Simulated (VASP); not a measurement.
HfPb4O, 6 atoms in the cell. It takes space group P6/mmm (No. 191, hexagonal). Conventional cell: a = 4.958 Å, b = 4.958 Å, c = 6.957 Å, α = 90.00°, β = 90.00°, γ = 120.00°. Hf (site symmetry 6/mmm) has 12 Pb at 3.17 Å and 2 O at 3.48 Å within 4.2 Å. Pb (site symmetry 3m) has 4 Pb at 2.73 to 2.86 Å and 3 Hf at 3.17 Å and 3 O at 3.56 Å within 3.6 Å. Within 4.6 Å of O (site symmetry 6/mmm) lie 2 Hf at 3.48 Å and 12 Pb at 3.56 Å. The cell was generated, and may not be a known phase.

* Program: VASP 6.6.1
* Task: single point
* Functional: PBE
* Potentials or basis: VASP PAW PBE potentials, release 64 (Hf_pv, Pb_d, O)
* Cutoff: 520 eV
* k mesh: 6 × 6 × 4
* Occupations: gaussian, width 0.1 eV
* Spin: no spin polarisation
* Dipole correction: no
* Further INCAR settings: ALGO = Normal; EDIFF = 1e-07; NBANDS = 45

Potentials or basis: VASP PAW PBE potentials, release 64 (Hf_pv, Pb_d, O).

Command:

```bash
$ cat potpaw_PBE.64/Hf_pv/POTCAR potpaw_PBE.64/Pb_d/POTCAR potpaw_PBE.64/O/POTCAR > POTCAR
$ mpirun -np 1 vasp_std > vasp.out
```

Hardware: 1 thread of Intel(R) Xeon(R) 6975P-C (Granite Rapids) (shared host).

Q: Estimate the wall time of this run.

A: It took 96 s on 1 thread of Intel(R) Xeon(R) 6975P-C (Granite Rapids), with other jobs on the host, peak memory 0.35 GiB. Counts: scf iterations 21, k points 21.
